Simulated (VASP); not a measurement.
# CrC2 (I4/mmm) in VASP: single point with PBE

Aim: the single point of CrC2 with PBE.

Program: VASP 6.6.1. These are calculated values, not measurements. Logs are shortened: lines on timing, memory, paths and dates and some standing lists are left out, and cuts for length are marked.

### 1 The cell of the first run

Symmetry: I4/mmm, No. 139, tetragonal system. Conventional cell: a = 2.661 Å, b = 2.661 Å, c = 6.279 Å, α = 90.00°, β = 90.00°, γ = 90.00°. Cr (site symmetry 4/mmm) has 8 C at 2.06 Å and 4 Cr at 2.66 Å within 2.7 Å. Within 2.5 Å of C (site symmetry -4m2) lie 4 C at 1.88 Å and 4 Cr at 2.06 Å.

The cell was generated, and may not be a known phase.

### 2 Single point, PBE, collinear spin, ferromagnetic start

The input, INCAR:

```
SYSTEM = CrC2
PREC     = Accurate       ! precision mode
ENCUT    = 600            ! plane-wave cutoff, eV
EDIFF    = 1E-6           ! SCF threshold, eV
ISMEAR   = 0              ! smearing method
SIGMA    = 0.2            ! smearing width, eV
LREAL    = .False.        ! projectors in reciprocal space
LASPH    = .True.         ! aspherical terms in the spheres
NELM     = 200            ! most SCF steps
ALGO     = Normal         ! electronic algorithm
ISIF     = 2              ! what is computed and relaxed
LWAVE    = .False.        ! write WAVECAR
LCHARG   = .False.        ! write CHGCAR
ISPIN    = 2              ! spin polarisation
MAGMOM   = 3 3 0 0 0 0    ! initial moments
LORBIT   = 11             ! projections on sites
LMAXMIX  = 4              ! l up to which the mixer works
GGA      = PE             ! functional
NBANDS   = 33             ! bands
GGA_COMPAT= .False.
```

The input, KPOINTS:

```
Automatic mesh
0
Gamma
  4 4 3
  0 0 0
```

The input, POSCAR:

```
CrC2
1.0
    2.6609593659      0.0000000000      0.0000000000
    0.0000000000      2.6609593659      0.0000000000
    0.0000000000      0.0000000000      6.2788616049
Cr C
2 4
Direct
    0.0000000000      0.0000000000      0.0000000000
    0.5000000000      0.5000000000      0.5000000000
    0.5000000000      0.0000000000      0.7499969495
    0.5000000000      0.0000000000      0.2499969495
    0.0000000000      0.5000000000      0.7500030505
    0.0000000000      0.5000000000      0.2500030505
```

Potentials or basis: VASP PAW PBE potentials, release 64 (Cr_pv, C).

Run with:

```sh
$ cat potpaw_PBE.64/Cr_pv/POTCAR potpaw_PBE.64/C/POTCAR > POTCAR
$ mpirun -np 1 vasp_std > vasp.out
```

OUTCAR:

```text
SYSTEM = CrC2
   PREC = Accurate
   ENCUT = 600
   EDIFF = 1E-6
   ISMEAR = 0
   LREAL = .False.
   LASPH = .True.
   NELM = 200
   ISIF = 2
   ISPIN = 2
   LORBIT = 11
   GGA = PE

 ion  position               nearest neighbor table
   1  0.000  0.000  0.000-   4 2.06   5 2.06   5 2.06   4 2.06   3 2.06   6 2.06   3 2.06   6 2.06

   2  0.500  0.500  0.500-   3 2.06   6 2.06   3 2.06   6 2.06   5 2.06   4 2.06   5 2.06   4 2.06

   3  0.500  0.000  0.750-   5 1.88   5 1.88   5 1.88   5 1.88   2 2.06   2 2.06   1 2.06   1 2.06

   4  0.500  0.000  0.250-   6 1.88   6 1.88   6 1.88   6 1.88   1 2.06   1 2.06   2 2.06   2 2.06

   5  0.000  0.500  0.750-   3 1.88   3 1.88   3 1.88   3 1.88   1 2.06   1 2.06   2 2.06   2 2.06

   6  0.000  0.500  0.250-   4 1.88   4 1.88   4 1.88   4 1.88   2 2.06   2 2.06   1 2.06   1 2.06

  LATTYP: Found a simple tetragonal cell.
 ALAT       =     2.6609593659
 C/A-ratio  =     2.3596232567

  Lattice vectors:

 A1 = (   2.6609593659,   0.0000000000,   0.0000000000)
 A2 = (   0.0000000000,   2.6609593659,   0.0000000000)
 A3 = (   0.0000000000,   0.0000000000,   6.2788616049)

Analysis of symmetry for initial positions (statically):
=====================================================================
 Subroutine PRICEL returns following result:

  LATTYP: Found a body centered tetragonal cell.
 ALAT       =     2.6609593659
 C/A-ratio  =     2.3596232567
[... 12 lines left out ...]
 Subroutine GETGRP returns: Found 16 space group operations
 (whereof 16 operations were pure point group operations)
 out of a pool of 16 trial point group operations.

The static configuration has the point symmetry D_4h.

Analysis of symmetry for dynamics (positions and initial velocities):
=====================================================================
 Subroutine PRICEL returns following result:

  LATTYP: Found a body centered tetragonal cell.
 ALAT       =     2.6609593659
 C/A-ratio  =     2.3596232567
[... 12 lines left out ...]
 Subroutine GETGRP returns: Found 16 space group operations
 (whereof 16 operations were pure point group operations)
 out of a pool of 16 trial point group operations.

The dynamic configuration has the point symmetry D_4h.

Analysis of structural, dynamic, and magnetic symmetry:
=====================================================================
 Subroutine PRICEL returns following result:

  LATTYP: Found a body centered tetragonal cell.
 ALAT       =     2.6609593659
 C/A-ratio  =     2.3596232567
[... 12 lines left out ...]
 Subroutine GETGRP returns: Found 16 space group operations
 (whereof 16 operations were pure point group operations)
 out of a pool of 16 trial point group operations.

The overall configuration has the point symmetry D_4h.

 Subroutine INISYM returns: Found 16 space group operations
 (whereof 16 operations are pure point group operations),
 and found     2 'primitive' translations

----------------------------------------------------------------------------------------

                                     Primitive cell

  volume of cell :      22.2294

  direct lattice vectors                    reciprocal lattice vectors
     1.330479683 -1.330479683 -3.139430802     0.375804311  0.000000000 -0.159264539
    -1.330479683  1.330479683 -3.139430802     0.000000000  0.375804311 -0.159264539
     1.330479683  1.330479683  3.139430802     0.375804311  0.375804311  0.000000000

  length of vectors
     3.660106301  3.660106301  3.660106301     0.408159372  0.408159372  0.531467553

  position of ions in fractional coordinates (direct lattice)
     0.000000000  0.000000000  0.000000000
     0.750003050  0.250003050  0.500000000
     0.250003050  0.750003050  0.500000000

  ion indices of the primitive-cell ions
   primitive index   ion index
                 1           1
                 2           3
                 3           4

----------------------------------------------------------------------------------------

 KPOINTS: Automatic mesh

Automatic generation of k-mesh.
 Grid dimensions read from file:
 generate k-points for:    4    4    3

 Generating k-lattice:
[... 27 lines left out ...]
  0.500000  0.000000  0.333333      4.000000
  0.250000  0.250000  0.333333      8.000000
  0.500000  0.250000  0.333333      8.000000
  0.500000  0.500000  0.333333      2.000000
   k-points           NKPTS =     12   k-points in BZ     NKDIM =     12   number of bands    NBANDS=     33
   number of dos      NEDOS =    301   number of ions     NIONS =      6
   total plane-waves  NPLWV =  28800
   dimension x,y,z NGX =    24 NGY =   24 NGZ =   50
   dimension x,y,z NGXF=    48 NGYF=   48 NGZF=  100
   ions per type =               2   4
   NGX,Y,Z   is equivalent  to a cutoff of  14.99, 14.99, 13.24 a.u.
   NGXF,Y,Z  is equivalent  to a cutoff of  29.99, 29.99, 26.48 a.u.
 SYSTEM =  CrC2
   PREC   = accura    normal or accurate (medium, high low for compatibility)
   ISTART =      0    job   : 0-new  1-cont  2-samecut
   ICHARG =      2    charge: 1-file 2-atom 10-const
   ISPIN  =      2    spin polarized calculation?
   LNONCOLLINEAR =      F non collinear calculations
   LSORBIT =      F    spin-orbit coupling
   LASPH  =      T    aspherical Exc in radial PAW
   ENCUT  =  600.0 eV  44.10 Ry    6.64 a.u.   5.31  5.31 12.54*2*pi/ulx,y,z
   NELM   =    200;   NELMIN=  2; NELMDL= -5     # of ELM steps
   EDIFF  = 0.1E-05   stopping-criterion for ELM
   LREAL  =      F    real-space projection
   EDIFFG = 0.1E-04   stopping-criterion for IOM
   NSW    =      0    number of steps for IOM
   IBRION =     -1    ionic relax: 0-MD 1-quasi-New 2-CG
   NFREE  =      0    steps in history (QN), initial steepest desc. (CG)
   ISIF   =      2    stress and relaxation
   ISYM   =      2    0-nonsym 1-usesym 2-fastsym
   POTIM  = 0.5000    time-step for ionic-motion
   TEBEG  =    0.0;   TEEND  =   0.0 temperature during run
   PSTRESS=    0.0 pullay stress
   NELECT =      40.0000    total number of electrons
   NUPDOWN=      -1.0000    fix difference up-down
   EMIN   =  10.00;   EMAX   =-10.00  energy-range for DOS
   EFERMI =   0.00;   METHOD = LEGACY
   ISMEAR =     0;   SIGMA  =   0.20  broadening in eV -4-tet -1-fermi 0-gaus
   EFERMI_NEDOS =   21; number of points for ismear=-14 and -15
   IALGO  =     38    algorithm
   IMIX   =      4    mixing-type and parameters
     AMIX     =   0.40;   BMIX     =  1.00
     AMIX_MAG =   1.60;   BMIX_MAG =  1.00
  volume/ion in A,a.u.               =       7.41        50.00
  Fermi-wavevector in a.u.,A,eV,Ry     =   1.580432  2.986583 33.984142  2.497764
  Thomas-Fermi vector in A             =   2.680660
   LORBIT       =     11    0 simple, 1 ext, 2 COOP (PROOUT), +10 PAW based schemes
   GGA     = PE    functional components
   LHFCALC =     F    Hartree Fock is set to
   AEXX    =    0.0000 exact exchange contribution
   IVDW    =     0    specifies the selected vdW correction
   LEPSILON=     F    determine dielectric tensor
   LRPA    =     F    only Hartree local field effects (RPA)
 spin polarized calculation
 Gauss-broadening in eV      SIGMA  =   0.20
  energy-cutoff  :      600.00
  volume of cell :       44.46
 maximum number of plane-waves:      1505
 NGX is ok and might be reduce to    24

 number of electron      40.0000007 magnetization       0.1537477

 Free energy of the ion-electron system (eV)
  ---------------------------------------------------
  ext. energy  EPLUGINS =         0.00000000
  ---------------------------------------------------
  free energy    TOTEN  =       -50.22752054 eV

  energy without entropy =      -50.16834737  energy(sigma->0) =      -50.19793396

 E-fermi :  11.3784     XC(G=0): -13.7863

 val. band max:       11.3669430417   @ k =   0.2500   0.0000   0.3333
 cond. band min:      11.3911534289   @ k =   0.2500   0.0000   0.3333
 fundamental gap:      0.0242103872
 Fermi energy:        11.3783787346

 spin component 1

 k-point     1 :       0.0000    0.0000    0.0000
  band No.  band energies     occupation
      1     -32.5241      1.00000
      2     -32.4597      1.00000
      3     -31.9907      1.00000
      4     -31.9907      1.00000
      5     -31.9834      1.00000
      6     -31.9834      1.00000
[... 409 lines left out ...]
     31      22.1438      0.00000
     32      22.2048      0.00000
 Fermi energy:        11.3783787346

 spin component 2

 k-point     1 :       0.0000    0.0000    0.0000
  band No.  band energies     occupation
      1     -32.4796      1.00000
      2     -32.4149      1.00000
      3     -31.8772      1.00000
      4     -31.8772      1.00000
      5     -31.8698      1.00000
      6     -31.8698      1.00000
[... 409 lines left out ...]
     31      22.1231      0.00000
     32      22.1231      0.00000
 [bands above 32 left out]

------------------------ aborting loop because EDIFF is reached ----------------------------------------

  FORCE on cell =-STRESS in cart. coord.  units (eV):
  Direction    XX          YY          ZZ          XY          YZ          ZX
  --------------------------------------------------------------------------------------
  -------------------------------------------------------------------------------------
  Total       -0.1066489     -0.1066489      0.2408373      0.0000000      0.0000000      0.0000000
  in kB       -3.8433466     -3.8433466      8.6791439      0.0000000      0.0000000      0.0000000
  external PRESSURE =       0.3308169 kB  Pullay stress =       0.0000000 kB

 VOLUME and BASIS-vectors are now :
 -----------------------------------------------------------------------------
  energy-cutoff  :      600.00
  volume of cell :       44.46
      direct lattice vectors                 reciprocal lattice vectors
     2.660959366  0.000000000  0.000000000     0.375804311  0.000000000  0.000000000
     0.000000000  2.660959366  0.000000000     0.000000000  0.375804311  0.000000000
     0.000000000  0.000000000  6.278861605     0.000000000  0.000000000  0.159264539

 POSITION                                       TOTAL-FORCE (eV/Angst)
 -----------------------------------------------------------------------------------
      0.00000      0.00000      0.00000        -0.000000      0.000000      0.000000
      1.33048      1.33048      3.13943         0.000000      0.000000     -0.000000
      1.33048      0.00000      4.70913        -0.000000     -0.000000      0.000000
      1.33048      0.00000      1.56970         0.000000     -0.000000      0.000000
      0.00000      1.33048      4.70917        -0.000000      0.000000      0.000000
      0.00000      1.33048      1.56973        -0.000000     -0.000000      0.000000
 -----------------------------------------------------------------------------------
    total drift:                                0.000000      0.000000     -0.000000

  FREE ENERGIE OF THE ION-ELECTRON SYSTEM (eV)
  ---------------------------------------------------
  free  energy   TOTEN  =       -50.2275205444 eV

  energy  without entropy=      -50.1683473675  energy(sigma->0) =      -50.19793396

 total charge

# of ion       s       p       d       tot
------------------------------------------
    1        0.368   6.523   4.489  11.380
    2        0.368   6.523   4.489  11.380
    3        0.864   1.445   0.000   2.308
    4        0.864   1.445   0.000   2.308
    5        0.864   1.445   0.000   2.308
    6        0.864   1.445   0.000   2.308
--------------------------------------------------
tot          4.190  18.825   8.978  31.993

 magnetization (x)

# of ion       s       p       d       tot
------------------------------------------
    1       -0.000   0.001   0.087   0.088
    2       -0.000   0.001   0.087   0.088
    3       -0.001  -0.004   0.000  -0.005
    4       -0.001  -0.004   0.000  -0.005
    5       -0.001  -0.004   0.000  -0.005
    6       -0.001  -0.004   0.000  -0.005
--------------------------------------------------
tot         -0.004  -0.015   0.175   0.156
```

It took 59 s on 1 thread of Intel Xeon 8481C, shared host; peak memory 0.2 GiB.

Results:

```
Free energy                                           : -50.2275 eV
Pressure                                              : 0.0 GPa
Net moment                                            : 0.15 μB per cell
Site moments                                          : Cr +0.09; C -0.01 μB
Valence electrons inside the program's atomic spheres : Cr 11.38; C 2.31
```

Levels at points of the mesh, in eV from the Fermi level:
Spin up:
```
           k point  band 18  band 19  band 20  band 21  band 22  band 23
(0.00, 0.00, 0.00)    -2.30    -1.18    -0.69    -0.69     0.76     0.83
(0.50, 0.00, 0.00)    -2.24    -1.63    -1.63     1.48     1.48     2.02
(0.50, 0.50, 0.00)    -2.73    -2.62    -2.62     1.51     1.51     1.88
```
Spin down:
```csv
k point,band 16,band 17,band 18,band 19,band 20,band 21,band 22,band 23,band 24,band 25
"(0.00, 0.00, 0.00)",-4.52,-3.22,-2.26,-1.19,-0.63,-0.63,0.94,1.01,2.96,2.99
"(0.50, 0.00, 0.00)",-2.68,-2.20,-2.20,-1.55,-1.55,1.56,1.56,2.06,2.06,2.90
"(0.50, 0.50, 0.00)",-5.23,-2.73,-2.73,-2.50,-2.50,1.56,1.56,1.94,1.94,2.77
```

Caveat: the k points lie up to 0.59 Å⁻¹ apart.
